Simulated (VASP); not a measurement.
# Zn3O (I4/mmm) in VASP: single point with PBE

Aim: the single point of Zn3O with PBE.

Program: VASP 6.6.1. These are calculated values, not measurements. Logs are shortened: lines on timing, memory, paths and dates and some standing lists are left out, and cuts for length are marked.

**1. The cell of the first run**

It takes space group I4/mmm (No. 139, tetragonal). Conventional cell: a = 3.302 Å, b = 3.302 Å, c = 10.104 Å, α = 90.00°, β = 90.00°, γ = 90.00°. Zn (site symmetry -4m2) has 8 Zn at 2.33 to 3.02 Å and 4 O at 3.02 Å within 3.1 Å. Zn (site symmetry 4/mmm) has 4 O at 2.33 Å and 8 Zn at 3.02 Å within 3.1 Å. O (site symmetry 4/mmm) has 12 Zn at 2.33 to 3.02 Å within 3.1 Å.

The cell was generated, and may not be a known phase.

**2. Single point, PBE**

INCAR

```
SYSTEM = Zn3O
PREC     = Accurate       ! precision mode
ENCUT    = 600            ! plane-wave cutoff, eV
EDIFF    = 1E-6           ! SCF threshold, eV
ISMEAR   = 0              ! smearing method
SIGMA    = 0.2            ! smearing width, eV
LREAL    = .FALSE.        ! projectors in reciprocal space
LASPH    = .TRUE.         ! aspherical terms in the spheres
NELM     = 120            ! most SCF steps
ALGO     = Normal         ! electronic algorithm
ISIF     = 2              ! what is computed and relaxed
LWAVE    = .FALSE.        ! write WAVECAR
LCHARG   = .FALSE.        ! write CHGCAR
GGA      = PE             ! functional
NBANDS   = 29             ! bands
GGA_COMPAT= .FALSE.
```

KPOINTS

```
regular mesh
0
G
  6 6 6
  0 0 0
```

POSCAR

```
Zn3O
1.0
   -1.6509887612      1.6509887612      5.0520828614
    1.6509887612     -1.6509887612      5.0520828614
    1.6509887612      1.6509887612     -5.0520828614
Zn O
3 1
Direct
    0.7500000000      0.2500000000      0.5000000000
    0.2500000000      0.7500000000      0.5000000000
    0.5000000000      0.5000000000      0.0000000000
    0.0000000000      0.0000000000      0.0000000000
```

Potentials or basis: VASP PAW PBE potentials, release 64 (Zn, O).

Command:

```
$ cat potpaw_PBE.64/Zn/POTCAR potpaw_PBE.64/O/POTCAR > POTCAR
$ mpirun -np 1 vasp_std > vasp.out
```

OUTCAR:

```text
SYSTEM = Zn3O
   PREC = Accurate
   ENCUT = 600
   EDIFF = 1E-6
   ISMEAR = 0
   LREAL = .FALSE.
   LASPH = .TRUE.
   NELM = 120
   ISIF = 2
   GGA = PE

 ion  position               nearest neighbor table
   1  0.750  0.250  0.500-   2 2.33   2 2.33   2 2.33   2 2.33   3 3.02   3 3.02   3 3.02   3 3.02

   2  0.250  0.750  0.500-   1 2.33   1 2.33   1 2.33   1 2.33   3 3.02   3 3.02   3 3.02   3 3.02

   3  0.500  0.500  0.000-   4 2.33   4 2.33   4 2.33   4 2.33   2 3.02   1 3.02   2 3.02   1 3.02
                             2 3.02   2 3.02   1 3.02   1 3.02
   4  0.000  0.000  0.000-   3 2.33   3 2.33   3 2.33   3 2.33

  LATTYP: Found a body centered tetragonal cell.
 ALAT       =     3.3019775224
 C/A-ratio  =     3.0600346775

  Lattice vectors:

 A1 = (  -1.6509887612,   1.6509887612,   5.0520828614)
 A2 = (   1.6509887612,  -1.6509887612,   5.0520828614)
 A3 = (   1.6509887612,   1.6509887612,  -5.0520828614)

Analysis of symmetry for initial positions (statically):
=====================================================================
 Subroutine PRICEL returns:
 Original cell was already a primitive cell.

 Routine SETGRP: Setting up the symmetry group for a
 body centered tetragonal supercell.

 Subroutine GETGRP returns: Found 16 space group operations
 (whereof 16 operations were pure point group operations)
 out of a pool of 16 trial point group operations.

The static configuration has the point symmetry D_4h.

Analysis of symmetry for dynamics (positions and initial velocities):
=====================================================================
 Subroutine PRICEL returns:
 Original cell was already a primitive cell.

 Routine SETGRP: Setting up the symmetry group for a
 body centered tetragonal supercell.

 Subroutine GETGRP returns: Found 16 space group operations
 (whereof 16 operations were pure point group operations)
 out of a pool of 16 trial point group operations.

The dynamic configuration has the point symmetry D_4h.

 Subroutine INISYM returns: Found 16 space group operations
 (whereof 16 operations are pure point group operations),
 and found     1 'primitive' translations

----------------------------------------------------------------------------------------

                                     Primitive cell

  volume of cell :      55.0831

  direct lattice vectors                    reciprocal lattice vectors
    -1.650988761  1.650988761  5.052082861     0.000000000  0.302848821  0.098969081
     1.650988761 -1.650988761  5.052082861     0.302848821  0.000000000  0.098969081
     1.650988761  1.650988761 -5.052082861     0.302848821  0.302848821  0.000000000

  length of vectors
     5.565525044  5.565525044  5.565525044     0.318609930  0.318609930  0.428292910

  position of ions in fractional coordinates (direct lattice)
     0.750000000  0.250000000  0.500000000
     0.250000000  0.750000000  0.500000000
     0.500000000  0.500000000  0.000000000
     0.000000000  0.000000000  0.000000000

  ion indices of the primitive-cell ions
   primitive index   ion index
                 1           1
                 2           2
                 3           3
                 4           4

----------------------------------------------------------------------------------------

 KPOINTS: regular mesh

Automatic generation of k-mesh.
 Grid dimensions read from file:
 generate k-points for:    6    6    6

 Generating k-lattice:

  Cartesian coordinates                     Fractional coordinates (reciprocal lattice)
     0.000000000  0.050474804  0.016494847     0.166666667  0.000000000 -0.000000000
     0.050474804  0.000000000  0.016494847     0.000000000  0.166666667 -0.000000000
     0.050474804  0.050474804  0.000000000     0.000000000  0.000000000  0.166666667

  Length of vectors
     0.053101655  0.053101655  0.071382152

  Shift w.r.t. Gamma in fractional coordinates (k-lattice)
     0.000000000  0.000000000  0.000000000

 Subroutine IBZKPT returns following result:
 ===========================================

 Found     30 irreducible k-points:

 Following reciprocal coordinates:
            Coordinates               Weight
  0.000000  0.000000  0.000000      1.000000
  0.166667  0.000000  0.000000      8.000000
  0.333333  0.000000 -0.000000      8.000000
  0.500000  0.000000 -0.000000      4.000000
  0.166667  0.166667 -0.000000      8.000000
  0.333333  0.166667 -0.000000     16.000000
[... 16 lines left out ...]
 -0.333333 -0.333333  0.166667      8.000000
 -0.166667 -0.333333  0.166667      8.000000
 [... further k-points ...]
   k-points           NKPTS =     30   k-points in BZ     NKDIM =     30   number of bands    NBANDS=     29
   number of dos      NEDOS =    301   number of ions     NIONS =      4
   total plane-waves  NPLWV = 110592
   dimension x,y,z NGX =    48 NGY =   48 NGZ =   48
   dimension x,y,z NGXF=    96 NGYF=   96 NGZF=   96
   ions per type =               3   1
   NGX,Y,Z   is equivalent  to a cutoff of  14.34, 14.34, 14.34 a.u.
   NGXF,Y,Z  is equivalent  to a cutoff of  28.68, 28.68, 28.68 a.u.
 SYSTEM =  Zn3O
   PREC   = accura    normal or accurate (medium, high low for compatibility)
   ISTART =      0    job   : 0-new  1-cont  2-samecut
   ICHARG =      2    charge: 1-file 2-atom 10-const
   ISPIN  =      1    spin polarized calculation?
   LNONCOLLINEAR =      F non collinear calculations
   LSORBIT =      F    spin-orbit coupling
   LASPH  =      T    aspherical Exc in radial PAW
   ENCUT  =  600.0 eV  44.10 Ry    6.64 a.u.  11.12 11.12 11.12*2*pi/ulx,y,z
   NELM   =    120;   NELMIN=  2; NELMDL= -5     # of ELM steps
   EDIFF  = 0.1E-05   stopping-criterion for ELM
   LREAL  =      F    real-space projection
   EDIFFG = 0.1E-04   stopping-criterion for IOM
   NSW    =      0    number of steps for IOM
   IBRION =     -1    ionic relax: 0-MD 1-quasi-New 2-CG
   NFREE  =      0    steps in history (QN), initial steepest desc. (CG)
   ISIF   =      2    stress and relaxation
   ISYM   =      2    0-nonsym 1-usesym 2-fastsym
   POTIM  = 0.5000    time-step for ionic-motion
   TEBEG  =    0.0;   TEEND  =   0.0 temperature during run
   PSTRESS=    0.0 pullay stress
   NELECT =      42.0000    total number of electrons
   NUPDOWN=      -1.0000    fix difference up-down
   EMIN   =  10.00;   EMAX   =-10.00  energy-range for DOS
   EFERMI =   0.00;   METHOD = LEGACY
   ISMEAR =     0;   SIGMA  =   0.20  broadening in eV -4-tet -1-fermi 0-gaus
   EFERMI_NEDOS =   21; number of points for ismear=-14 and -15
   IALGO  =     38    algorithm
   IMIX   =      4    mixing-type and parameters
     AMIX     =   0.40;   BMIX     =  1.00
     AMIX_MAG =   1.60;   BMIX_MAG =  1.00
  volume/ion in A,a.u.               =      13.77        92.93
  Fermi-wavevector in a.u.,A,eV,Ry     =   1.495610  2.826293 30.434183  2.236849
  Thomas-Fermi vector in A             =   2.607733
   LORBIT       =      0    0 simple, 1 ext, 2 COOP (PROOUT), +10 PAW based schemes
   GGA     = PE    functional components
   LHFCALC =     F    Hartree Fock is set to
   AEXX    =    0.0000 exact exchange contribution
   IVDW    =     0    specifies the selected vdW correction
   LEPSILON=     F    determine dielectric tensor
   LRPA    =     F    only Hartree local field effects (RPA)
 non-spin polarized calculation
 Gauss-broadening in eV      SIGMA  =   0.20
  energy-cutoff  :      600.00
  volume of cell :       55.08
 maximum number of plane-waves:      1870
 NGX is ok and might be reduce to    48

 number of electron      42.0000009 magnetization

 Free energy of the ion-electron system (eV)
  ---------------------------------------------------
  ext. energy  EPLUGINS =         0.00000000
  ---------------------------------------------------
  free energy    TOTEN  =        -8.63557943 eV

  energy without entropy =       -8.61600240  energy(sigma->0) =       -8.62579091

 E-fermi :   2.9161     XC(G=0): -11.3164

 val. band max:        2.9092355953   @ k =   0.1667   0.1667  -0.0000
 cond. band min:       2.9476006956   @ k =   0.1667   0.0000   0.0000
 fundamental gap:      0.0383651003
 Fermi energy:         2.9160903541

 k-point     1 :       0.0000    0.0000    0.0000
  band No.  band energies     occupation
      1     -14.8932      2.00000
      2      -6.9876      2.00000
      3      -6.3495      2.00000
      4      -6.3117      2.00000
      5      -5.3879      2.00000
      6      -5.3879      2.00000
[... 21 lines left out ...]
     28      13.3951      0.00000
     29      13.3951      0.00000

 k-point     2 :       0.1667    0.0000    0.0000
  band No.  band energies     occupation
      1     -14.8066      2.00000
      2      -6.6805      2.00000
      3      -6.2310      2.00000
      4      -6.1728      2.00000
      5      -5.4054      2.00000
      6      -5.3358      2.00000
[... 21 lines left out ...]
     28      13.9550      0.00000
     29      14.2108      0.00000

 k-point     3 :       0.3333    0.0000   -0.0000
  band No.  band energies     occupation
      1     -14.6254      2.00000
      2      -5.9354      2.00000
      3      -5.8833      2.00000
      4      -5.8083      2.00000
      5      -5.3945      2.00000
      6      -5.1923      2.00000
[... 21 lines left out ...]
     28      12.5772      0.00000
     29      15.0058      0.00000

 k-point     4 :       0.5000    0.0000   -0.0000
  band No.  band energies     occupation
      1     -14.5302      2.00000
      2      -5.5431      2.00000
      3      -5.4526      2.00000
      4      -5.3430      2.00000
      5      -5.3353      2.00000
      6      -5.3193      2.00000
[... 597 lines left out ...]
     28      12.9598      0.00000
     29      14.0818      0.00000

 k-point    23 :      -0.3333   -0.3333    0.1667
  band No.  band energies     occupation
      1     -14.7183      2.00000
      2      -6.5419      2.00000
      3      -6.0545      2.00000
      4      -5.9807      2.00000
      5      -5.4900      2.00000
      6      -5.2066      2.00000
[... 21 lines left out ...]
     28      12.9270      0.00000
     29      14.4247      0.00000

 k-point    24 :      -0.1667   -0.3333    0.1667
  band No.  band energies     occupation
      1     -14.7956      2.00000
      2      -6.7082      2.00000
      3      -6.2307      2.00000
      4      -6.1798      2.00000
      5      -5.4000      2.00000
      6      -5.3456      2.00000
[... 21 lines left out ...]
     28      13.5347      0.00000
     29      14.4225      0.00000

 [... further k-points ...]

------------------------ aborting loop because EDIFF is reached ----------------------------------------

  FORCE on cell =-STRESS in cart. coord.  units (eV):
  Direction    XX          YY          ZZ          XY          YZ          ZX
  --------------------------------------------------------------------------------------
  -------------------------------------------------------------------------------------
  Total        0.1966299      0.1966299      0.2434782      0.0000000      0.0000000      0.0000000
  in kB        5.7192825      5.7192825      7.0819347      0.0000000      0.0000000      0.0000000
  external PRESSURE =       6.1734999 kB  Pullay stress =       0.0000000 kB

 VOLUME and BASIS-vectors are now :
 -----------------------------------------------------------------------------
  energy-cutoff  :      600.00
  volume of cell :       55.08
      direct lattice vectors                 reciprocal lattice vectors
    -1.650988761  1.650988761  5.052082861     0.000000000  0.302848821  0.098969081
     1.650988761 -1.650988761  5.052082861     0.302848821  0.000000000  0.098969081
     1.650988761  1.650988761 -5.052082861     0.302848821  0.302848821  0.000000000

 POSITION                                       TOTAL-FORCE (eV/Angst)
 -----------------------------------------------------------------------------------
     -0.00000      1.65099      2.52604        -0.000000     -0.000000     -0.000000
      1.65099     -0.00000      2.52604        -0.000000      0.000000      0.000000
      0.00000      0.00000      5.05208         0.000000      0.000000      0.000000
      0.00000      0.00000      0.00000         0.000000      0.000000      0.000000
 -----------------------------------------------------------------------------------
    total drift:                                0.000000     -0.000000      0.000000

  FREE ENERGIE OF THE ION-ELECTRON SYSTEM (eV)
  ---------------------------------------------------
  free  energy   TOTEN  =        -8.6355794268 eV

  energy  without entropy=       -8.6160023996  energy(sigma->0) =       -8.62579091
```

Wall time 96 s (1 thread of Intel Xeon 8481C, shared host); peak memory 0.33 GiB.

Results:

```
Free energy            : -8.6356 eV
Pressure               : 0.6 GPa
Band gap on the k mesh : zero (bands 21 and 22 overlap by 0.40 eV)
```

Stress tensor (GPa, compression positive):
```
0.57 0.00 0.00
0.00 0.57 0.00
0.00 0.00 0.71
```

Caveat: semilocal functionals underestimate gaps, and a narrow one can read as zero.

The gap in the log of VASP goes by the Fermi energy; the results here count the filled bands.